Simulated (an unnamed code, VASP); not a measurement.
# Two plane-wave programs on TaS2

The input INCAR:

```
SYSTEM = TaS2
ALGO     = Normal         ! electronic algorithm
DIPOL    = 0.5 0.5 0.623
EDIFF    = 1E-6           ! SCF threshold, eV
ENCUT    = 400            ! plane-wave cutoff, eV
GGA      = PS             ! functional
GGA_COMPAT= .False.      
IDIPOL   = 3            
ISIF     = 2              ! what is computed and relaxed
ISMEAR   = 0              ! smearing method
IVDW     = 12             ! dispersion correction
LASPH    = .True.         ! aspherical terms in the spheres
LCHARG   = .False.        ! write CHGCAR
LDIPOL   = .True.       
LREAL    = .False.        ! projectors in reciprocal space
LWAVE    = .False.        ! write WAVECAR
NBANDS   = 18             ! bands
NELM     = 120            ! most SCF steps
NELMDL   = -8           
PREC     = Accurate       ! precision mode
SIGMA    = 0.04           ! smearing width, eV
```

The input KPOINTS:

```
k-points
0
Gamma
  12 12 1
  0 0 0
```

File POSCAR:

```
TaS2
1.0
    3.2573324220      0.0000000000      0.0000000000
   -1.6286662110      2.8209326260      0.0000000000
    0.0000000000      0.0000000000     24.6800000000
S Ta
2 1
Direct
    0.3333333333      0.6666666667      0.5591364679
    0.3333333333      0.6666666667      0.6861160750
    0.0000000000      0.0000000000      0.6223976298
```

Input for the unnamed code:

```yaml
crystal:
  lattice:
    - [3.257332422, 0.0, 0.0]
    - [-1.628666211, 2.820932626, 0.0]
    - [0.0, 0.0, 24.68]
  atoms:
    - { symbol: S, position: [0.3333333333, 0.6666666667, 0.5591364679] }
    - { symbol: Ta, position: [0.0, 0.0, 0.6223976298] }
    - { symbol: S, position: [0.3333333333, 0.6666666667, 0.686116075] }
basis:
  ecutwfc: 420
kpoints:
  mp_grid: { grid: [12, 12, 1] }
hamiltonian:
  xc: pbesol
  dispersion: d3bj
  pseudopotentials: { kind: paw, paw: { folder: soft_1 } }
scf:
  occupations: { method: gaussian, width: 0.04 }
  n_extra_bands: 7
  max_iter: 160
output:
  forces: true
  eigenvalues: true
efield:
  axis: 3
  dipole_correction: true
```

Alike in both runs: task single point; functional PBEsol; dispersion D3(BJ); k mesh 12 × 12 × 1; occupations gaussian, width 0.04 eV; no spin polarisation.

|  | VASP | unnamed code |
| --- | --- | --- |
| version | VASP 6.6.1 | unnamed code |
| potentials or method | VASP PAW PBE potentials, release 64 (S, Ta_pv), cutoff 400 eV | scalar-relativistic, plane waves, PAW |
| valence electrons in the cell | 23 | 25 |

|  | VASP | unnamed code | unnamed code less VASP |
| --- | --- | --- | --- |
| gap on the k mesh at the Fermi level (eV) | none | none | - |
| rms of the force components (eV/Å) | 0.061 | 0.058 | -0.0027 |

VASP's potentials were made for PBE, not for PBEsol, and the unnamed code warns of the same on its side. A gap of «none» marks a metal or a gap that the smearing closes. VASP's potentials hold 23 valence electrons a cell and the unnamed code's 25, so a difference there can come from the potentials and not from the codes.

Neither program's run includes spin-orbit coupling.

Cost of the runs:

- unnamed code: 5.2 s of wall time on 2 threads of an Intel Xeon Platinum 8259CL (Skylake/Cascade Lake), started by `dft run input.yaml --threads 2 --pin off --max-ram 5120MiB --backend cpu --events-out ev --progress --plain --runs-dir out`.

Each run was timed once on a host shared with other jobs, which can slow it. A time includes anything else that the run computed. The unnamed code was a development build. These times show the scale of the cost.
